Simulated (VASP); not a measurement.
# Sn16HO32 (a cell with a defect) in VASP: a series of runs, part 4 of 4

VASP 6.6.1.

### Step 5. Single point, PBE, collinear spin

Input file INCAR:

```
SYSTEM = Sn16HO32
PREC     = Accurate       ! precision mode
ENCUT    = 520            ! plane-wave cutoff, eV
EDIFF    = 1E-6           ! SCF threshold, eV
ISMEAR   = 0              ! smearing method
SIGMA    = 0.05           ! smearing width, eV
LREAL    = Auto         
LASPH    = .TRUE.         ! aspherical terms in the spheres
NELM     = 150            ! most SCF steps
ALGO     = Normal         ! electronic algorithm
ISIF     = 2              ! what is computed and relaxed
LWAVE    = .FALSE.        ! write WAVECAR
LCHARG   = .FALSE.        ! write CHGCAR
ISPIN    = 2              ! spin polarisation
MAGMOM   = 0 0 0 0 0.2 0 0 0 0 0 0 0 0 0 0 0 0.2 0 0 0 0.2 0 0 0 0 0 0 0 0 0 0 0 0 0 0 0 0.2 0 0 0 0 0 0 0 0 0 0 0 0.2 ! initial moments
LORBIT   = 11             ! projections on sites
GGA      = PE             ! functional
NBANDS   = 242            ! bands
NELECT   = 416.0        
LUSENCCL = .FALSE.
```

Input file KPOINTS:

```
Automatic mesh
0
G
  2 2 1
  0 0 0
```

Input file POSCAR:

```
Sn16HO32
1.0
   -4.7880040000     -4.8665820000      3.2408980000
   -4.7880040000      4.8665820000      3.2408980000
   -9.5760080000      0.0000000000     -6.4817960000
Sn O H
16 32 1
Direct
    0.7486844423      0.2478729904      0.7482059946
   -0.0021355067      0.5013899753      0.4992534914
    0.2512995581      0.7469474357      0.7488413528
    0.2492325665      0.7522088406      0.2494343028
    0.4980293577     -0.0141026252     -0.0088229257
    0.5001204618     -0.0012049318      0.4993366553
    0.7566384399      0.2515296277      0.2529770085
   -0.0007990857      0.4987833238     -0.0019508595
   -0.0034513765     -0.0008252077     -0.0027597076
    0.2470638583      0.2486776068      0.7479559755
    0.5024951229      0.5052663372     -0.0026713577
    0.4986449527      0.5000683663      0.4993521236
    0.7487284292      0.7508099363      0.2483235774
    0.7541068216      0.7445185594      0.7448730676
    0.0006569678     -0.0019682071      0.5008730995
    0.2438915883      0.2557116332      0.2584926663
    0.7657194789      0.0735736251      0.9221053758
    0.0177074372      0.3273856736      0.6727974501
    0.2725848772      0.5681182894      0.9235243818
    0.2697957937      0.5746022401      0.4208819419
    0.5200391430      0.8234301999      0.1681941670
    0.5212462884      0.8238426446      0.6720302955
    0.7718930211      0.0741559132      0.4234657241
    0.0281289367      0.3229888238      0.1705706072
    0.8260641490      0.0172037620      0.6729220597
    0.0708618653      0.2701317141      0.4270518492
    0.3257757042      0.5182637182      0.6725860600
    0.3272165730      0.5184886792      0.1705886088
    0.5809510111      0.7666016815      0.9167322117
    0.5750070117      0.7712776175      0.4209197060
    0.8114195103      0.0276740220      0.1680298818
    0.0753223961      0.2677345437      0.9225226321
    0.6739869386      0.4759807065      0.8261999582
    0.9250003185      0.7293534945      0.5733330078
    0.1741027392      0.9761712039      0.8260411304
    0.1734041262      0.9828387600      0.3259505984
    0.4529752576      0.2097591931      0.0852014052
    0.4224569663      0.2285080332      0.5752800044
    0.6748686719      0.4804793507      0.3260508575
    0.9227624910      0.7289962767      0.0753318914
    0.4753628946      0.1749759202      0.8269915907
    0.7281605495      0.4239395429      0.5759608894
    0.9809563659      0.6707052646      0.8247865867
    0.9799448410      0.6742505948      0.3238296217
    0.2267179188      0.9251736410      0.0751898889
    0.2301954601      0.9212545793      0.5756761133
    0.4816103957      0.1748652370      0.3249403887
    0.7294689597      0.4210424390      0.0774150538
    0.5641968164      0.1631591521      0.1190387134
```

Potentials or basis: VASP PAW PBE potentials, release 64 (Sn_d, O, H).

Started as:

```sh
$ cat potpaw_PBE.64/Sn_d/POTCAR potpaw_PBE.64/O/POTCAR potpaw_PBE.64/H/POTCAR > POTCAR
$ mpirun -np 1 vasp_std > vasp.out
```

OUTCAR:

```text
SYSTEM = Sn16HO32
   PREC = Accurate
   ENCUT = 520
   EDIFF = 1E-6
   ISMEAR = 0
   LREAL = Auto
   LASPH = .TRUE.
   NELM = 150
   ISIF = 2
   ISPIN = 2
   LORBIT = 11
   GGA = PE
   NELECT = 416.0

 ion  position               nearest neighbor table
   1  0.749  0.248  0.748-  42 2.09  25 2.09  18 2.09  33 2.09  17 2.09  41 2.11   5 3.24   2 3.24
                            14 3.75  15 3.76   9 3.76
   2  0.998  0.501  0.499-  34 2.06  26 2.07  42 2.09  18 2.09  20 2.10  44 2.10   1 3.24   4 3.25
                            16 3.67  14 3.70
   3  0.251  0.747  0.749-  27 2.08  22 2.09  43 2.09  35 2.09  46 2.09  19 2.12   8 3.24   6 3.24
                            12 3.76
   4  0.249  0.752  0.249-  20 2.08  44 2.09  21 2.09  36 2.10  45 2.10  28 2.13   5 3.24   2 3.25
                            16 3.73
   5  0.498  0.986  0.991-  29 2.01  41 2.06  45 2.07  17 2.10  21 2.10  37 2.19   1 3.24   4 3.24
                            11 3.61  14 3.71  10 3.74   9 3.76
   6  0.500  0.999  0.499-  38 2.09  30 2.09  22 2.09  46 2.09  23 2.10  47 2.10   3 3.24   7 3.25
                            16 3.74
   7  0.757  0.252  0.253-  39 2.06  23 2.07  24 2.09  31 2.11  48 2.11  47 2.12   8 3.24   6 3.25
                            16 3.71  15 3.74  13 3.75  12 3.75
   8  0.999  0.499  0.998-  43 2.08  48 2.09  32 2.09  19 2.09  40 2.10  24 2.11   3 3.24   7 3.24
                            11 3.75
   9  0.997  0.999  0.997-  32 2.08  40 2.09  35 2.09  17 2.09  45 2.10  31 2.11  13 3.24  10 3.24
[... 20 lines left out ...]
  22  0.521  0.824  0.672-  14 2.09   3 2.09   6 2.09
[... 12 lines left out ...]
  35  0.174  0.976  0.826-   9 2.09   3 2.09  10 2.10
  36  0.173  0.983  0.326-  16 2.09  15 2.09   4 2.10
  37  0.453  0.210  0.085-  49 1.00   5 2.19  11 2.22  16 2.25
  38  0.422  0.229  0.575-   6 2.09  10 2.09  12 2.10
  39  0.675  0.480  0.326-   7 2.06  13 2.09  12 2.10
  40  0.923  0.729  0.075-   9 2.09  13 2.09   8 2.10
  41  0.475  0.175  0.827-   5 2.06  10 2.10   1 2.11
  42  0.728  0.424  0.576-   1 2.09  12 2.09   2 2.09
  43  0.981  0.671  0.825-   8 2.08   3 2.09  14 2.09
  44  0.980  0.674  0.324-   4 2.09  13 2.09   2 2.10
  45  0.227  0.925  0.075-   5 2.07   4 2.10   9 2.10
[... 1185 lines left out ...]
  band No.  band energies     occupation
      1     -15.7817      1.00000
      2     -15.4909      1.00000
      3     -15.4353      1.00000
      4     -15.3895      1.00000
      5     -15.3429      1.00000
      6     -15.3167      1.00000
[... 881 lines left out ...]
    219      10.3016      0.00000
    220      10.3191      0.00000
 [bands above 220 left out]

------------------------ aborting loop because EDIFF is reached ----------------------------------------

  FORCE on cell =-STRESS in cart. coord.  units (eV):
  Direction    XX          YY          ZZ          XY          YZ          ZX
  --------------------------------------------------------------------------------------
  -------------------------------------------------------------------------------------
  Total       -4.5117127    -12.3282482     -8.6952710     -4.3724679     -0.0986182      0.4641974
  in kB      -11.9651493    -32.6947524    -23.0600266    -11.5958694     -0.2615373      1.2310604
  external PRESSURE =     -22.5733095 kB  Pullay stress =       0.0000000 kB

 VOLUME and BASIS-vectors are now :
 -----------------------------------------------------------------------------
  energy-cutoff  :      520.00
  volume of cell :      604.13
      direct lattice vectors                 reciprocal lattice vectors
    -4.788004000 -4.866582000  3.240898000    -0.052213824 -0.102741513  0.077139114
    -4.788004000  4.866582000  3.240898000    -0.052213824  0.102741513  0.077139114
    -9.576008000  0.000000000 -6.481796000    -0.052213824  0.000000000 -0.077139114

 POSITION                                       TOTAL-FORCE (eV/Angst)
 -----------------------------------------------------------------------------------
    -11.93635     -2.43724     -1.61998         0.036994     -0.030472      0.009061
    -11.95929     -2.41613      1.62287        -0.020334      0.011556     -0.039442
    -11.95052      2.41211     -1.61862         0.011458      0.006308      0.061320
     -7.18349      2.44778      1.62879        -0.045559      0.048665     -0.014989
    -16.59657      2.37425     -1.61535         0.028901      0.002939      0.045429
    -11.95847      2.42684      1.62123        -0.024205      0.005838     -0.043335
[... 41 lines left out ...]
     -6.24998     -1.50098      3.22690         0.022312      0.005838     -0.030825
     -4.62250     -1.95168      1.58570        -0.059817     -0.082819     -0.002979
 -----------------------------------------------------------------------------------
    total drift:                               -0.039759     -0.013481     -0.042410

  FREE ENERGIE OF THE ION-ELECTRON SYSTEM (eV)
  ---------------------------------------------------
  free  energy   TOTEN  =      -308.8321214502 eV

  energy  without entropy=     -308.8321214502  energy(sigma->0) =     -308.83212145

 total charge

# of ion       s       p       d       tot
------------------------------------------
    1        0.873   1.016  10.324  12.213
    2        0.873   1.027  10.333  12.233
    3        0.873   1.013  10.321  12.208
    4        0.875   1.007  10.316  12.198
    5        0.885   1.047  10.337  12.269
    6        0.873   1.015  10.323  12.211
[... 41 lines left out ...]
   48        1.559   3.473   0.000   5.032
   49        0.579   0.118   0.000   0.697
--------------------------------------------------
tot         64.502 127.837 165.195 357.534

 magnetization (x)

# of ion       s       p       d       tot
------------------------------------------
    1       -0.000  -0.000   0.000  -0.000
    2       -0.000  -0.000  -0.000  -0.000
    3        0.000   0.000  -0.000  -0.000
    4        0.000  -0.000  -0.000  -0.000
    5        0.000  -0.000  -0.000  -0.000
    6       -0.000   0.000   0.000  -0.000
[... 41 lines left out ...]
   48        0.000   0.000   0.000   0.000
   49        0.000  -0.000   0.000   0.000
--------------------------------------------------
tot          0.000   0.000  -0.000   0.000
```

OSZICAR:

```text
N       E                     dE             d eps       ncg     rms          rms(c)
DAV:   1     0.902798311731E+04    0.90280E+04   -0.16073E+05  3896   0.270E+03
DAV:   2     0.195498130305E+04   -0.70730E+04   -0.67984E+04  3872   0.856E+02
DAV:   3    -0.905637426623E+02   -0.20455E+04   -0.19454E+04  4176   0.346E+02
DAV:   4    -0.345439256633E+03   -0.25488E+03   -0.24970E+03  4580   0.130E+02
DAV:   5    -0.356496367553E+03   -0.11057E+02   -0.10921E+02  4600   0.273E+01    0.432E+01
DAV:   6    -0.307635841796E+03    0.48861E+02   -0.19064E+02  5920   0.726E+01    0.153E+01
DAV:   7    -0.309059950625E+03   -0.14241E+01   -0.21558E+01  4232   0.985E+00    0.953E+00
DAV:   8    -0.308997425996E+03    0.62525E-01   -0.34175E+00  5192   0.684E+00    0.281E+00
DAV:   9    -0.308817421966E+03    0.18000E+00   -0.85985E-01  5408   0.451E+00    0.566E-01
DAV:  10    -0.308830612285E+03   -0.13190E-01   -0.11959E-01  5320   0.977E-01    0.454E-01
DAV:  11    -0.308831306054E+03   -0.69377E-03   -0.97191E-03  5192   0.438E-01    0.260E-01
DAV:  12    -0.308832050541E+03   -0.74449E-03   -0.29240E-03  5792   0.268E-01    0.983E-02
DAV:  13    -0.308832102022E+03   -0.51482E-04   -0.12676E-03  5520   0.131E-01    0.370E-02
DAV:  14    -0.308832118291E+03   -0.16268E-04   -0.24124E-04  4864   0.515E-02    0.184E-02
DAV:  15    -0.308832121293E+03   -0.30028E-05   -0.22152E-05  4648   0.220E-02    0.904E-03
DAV:  16    -0.308832121450E+03   -0.15681E-06   -0.42237E-06  3832   0.138E-02
   1 F= -.30883212E+03 E0= -.30883212E+03  d E =-.707571E-18  mag=    -0.0000
```

stdout:

```text
Offloading initialized ...    1 GPUs detected
 POSCAR found type information on POSCAR SnO H
 POSCAR found :  3 types and      49 ions
 scaLAPACK will be used selectively (only on CPU)
 LDA part: xc-table for (Slater+PW92), standard interpolation
 POSCAR, INCAR and KPOINTS ok, starting setup
 FFT: planning ... GRIDC
 FFT: planning ... GRID_SOFT
 FFT: planning ... GRID
 WAVECAR not read
 entering main loop
 the old and the new charge density differ
 old charge density:   417.00000 new  416.00000
    0.432E+01
```

Run time: 5.2 min. Hardware: 1 × NVIDIA H100 80GB with 1 thread of AMD EPYC 7R13 (Zen 3), shared host; peak memory 2 GiB.

What came out:

| Item | Value |
| --- | --- |
| Free energy | -308.8321 eV |
| Largest force | 0.218 eV/Å |
| Net moment | 0.00 μB per cell |
| Valence electrons inside the program's atomic spheres | Sn 12.21, 12.23, 12.20, 12.27, 12.22, 12.24 (each value once); O 5.04, 5.03, 5.06, 5.08, 5.02, 5.13 (each value once); H 0.70 |

Forces in eV/Å, atoms in the order of the input:
```
Sn   0.037 -0.030  0.009
Sn  -0.020  0.012 -0.039
Sn   0.011  0.006  0.061
Sn  -0.046  0.049 -0.015
Sn   0.029  0.003  0.045
Sn  -0.024  0.006 -0.043
Sn  -0.034 -0.009 -0.062
Sn   0.037 -0.009  0.039
Sn   0.035 -0.003  0.047
Sn   0.018  0.001  0.014
Sn   0.022  0.001  0.037
Sn  -0.023 -0.010 -0.035
Sn  -0.030 -0.011 -0.030
Sn   0.017  0.019  0.030
Sn  -0.032 -0.011 -0.030
Sn  -0.020 -0.027 -0.060
O    0.044  0.065 -0.045
O    0.041  0.040 -0.020
O   -0.054 -0.037 -0.043
O    0.044  0.027  0.038
O    0.042  0.054  0.003
O    0.017  0.021 -0.016
O    0.085  0.075  0.030
O    0.051  0.045  0.002
O    0.031 -0.032 -0.051
O    0.034 -0.029  0.054
O    0.042 -0.038  0.001
O    0.132 -0.126  0.044
O    0.063 -0.079 -0.101
O    0.077 -0.065 -0.001
O    0.009 -0.004 -0.032
O   -0.018  0.009 -0.029
O   -0.092  0.080 -0.079
O   -0.019  0.026 -0.010
O   -0.033  0.028  0.015
O   -0.036  0.046  0.091
O   -0.060  0.194  0.080
O   -0.042  0.052  0.056
O   -0.015  0.022  0.021
O   -0.012  0.013 -0.024
O   -0.056 -0.042 -0.017
O   -0.009 -0.013  0.001
O   -0.065 -0.061 -0.029
O   -0.034 -0.047  0.049
O   -0.074 -0.081 -0.008
O   -0.046 -0.049  0.031
O    0.012 -0.003  0.055
O    0.022  0.006 -0.031
H   -0.060 -0.083 -0.003
```

Levels at points of the mesh, in eV from the Fermi level:
Spin up:
```csv
k point,band 206,band 207,band 208,band 209,band 210,band 211
"(0.00, 0.00, 0.00)",-0.79,-0.75,-0.30,0.32,3.34,3.38
"(0.50, 0.00, 0.00)",-0.83,-0.62,-0.58,2.36,2.41,3.42
"(0.00, 0.50, 0.00)",-0.82,-0.60,-0.58,2.32,2.39,3.35
"(0.50, 0.50, 0.00)",-0.82,-0.77,-0.74,3.24,3.34,3.45
```
Spin down:
| k point | band 205 | band 206 | band 207 | band 208 | band 209 | band 210 | band 211 | band 212 |
| --- | --- | --- | --- | --- | --- | --- | --- | --- |
| (0.00, 0.00, 0.00) | -0.92 | -0.79 | -0.75 | -0.30 | 0.32 | 3.34 | 3.38 | 3.84 |
| (0.50, 0.00, 0.00) | -0.89 | -0.83 | -0.62 | -0.58 | 2.36 | 2.41 | 3.42 | 3.44 |
| (0.00, 0.50, 0.00) | -0.83 | -0.82 | -0.60 | -0.58 | 2.32 | 2.39 | 3.35 | 3.41 |
| (0.50, 0.50, 0.00) | -0.83 | -0.82 | -0.77 | -0.74 | 3.24 | 3.34 | 3.45 | 3.55 |

Caveat: the k points lie up to 0.59 Å⁻¹ apart; the cell carries a net charge on a neutralising background, which shifts energy and pressure; the cell is charged against a uniform background, so pressure and absolute levels hang on convention; spin-orbit coupling is left out, which moves the levels of the heavy elements.
